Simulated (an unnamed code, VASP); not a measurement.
## One calculation of Al2Cu, two programs

```xyz
6
Lattice="5.2326 0.0000 0.0000 0.0000 5.2326 0.0000 0.0000 0.0000 5.4164" Properties=species:S:1:pos:R:3 pbc="T T T"
Al    0.9308    3.5940    4.3723
Al    4.3018    1.6386    4.3723
Al    1.6386    0.9308    4.3723
Al    3.5940    4.3018    4.3723
Cu    2.6163    2.6163    5.9364
Cu    2.6163    2.6163    2.8081
```

Alike in both runs: functional PBE; k mesh 4 × 4 × 4; occupations gaussian, width 0.1 eV; no spin polarisation.

The unnamed code relaxed the structure, and its values are those at the end. VASP's run is a single point on that final structure, the one shown.

|  | VASP | unnamed code |
| --- | --- | --- |
| version | VASP 6.6.1 | unnamed code |
| potentials or method | VASP PAW PBE potentials, release 64 (Al, Cu) | scalar-relativistic, plane waves, PAW |
| plane-wave cutoff (eV) | 520 | 420 |
| valence electrons in the cell | 34 | 50 |

|  | VASP | unnamed code | unnamed code less VASP |
| --- | --- | --- | --- |
| gap on the k mesh at the Fermi level (eV) | none | none | - |
| pressure (GPa) | 0.3 | 0.2 | -0.12 |
| rms of the force components (eV/Å) | 0.010 | 0.015 | +0.0047 |

A gap of «none» marks a metal or a gap that the smearing closes. The functional is the same, so the differences come from potentials, cutoffs and numerics. VASP's potentials hold 34 valence electrons a cell and the unnamed code's 50, so a difference there can come from the potentials and not from the codes.

How long it took:

|  | unnamed code | VASP |
| --- | --- | --- |
| wall time | 84 s | not given |
| run on | 1 thread | 1 core |
| processor | Intel Xeon Platinum 8488C (Sapphire Rapids) | Intel Xeon Platinum 8488C (Sapphire Rapids) |
| launch command | `dft run input.yaml --threads 1 --pin off --max-ram 2560MiB --backend cpu --events-out ev --progress --plain --runs-dir out` | `mpirun -np 1 vasp_std > vasp.out` |

Each time is that of a single run on a host shared with other jobs, which can slow it. The unnamed code's time covers its whole relaxation, of 16 steps. The unnamed code was a development build.
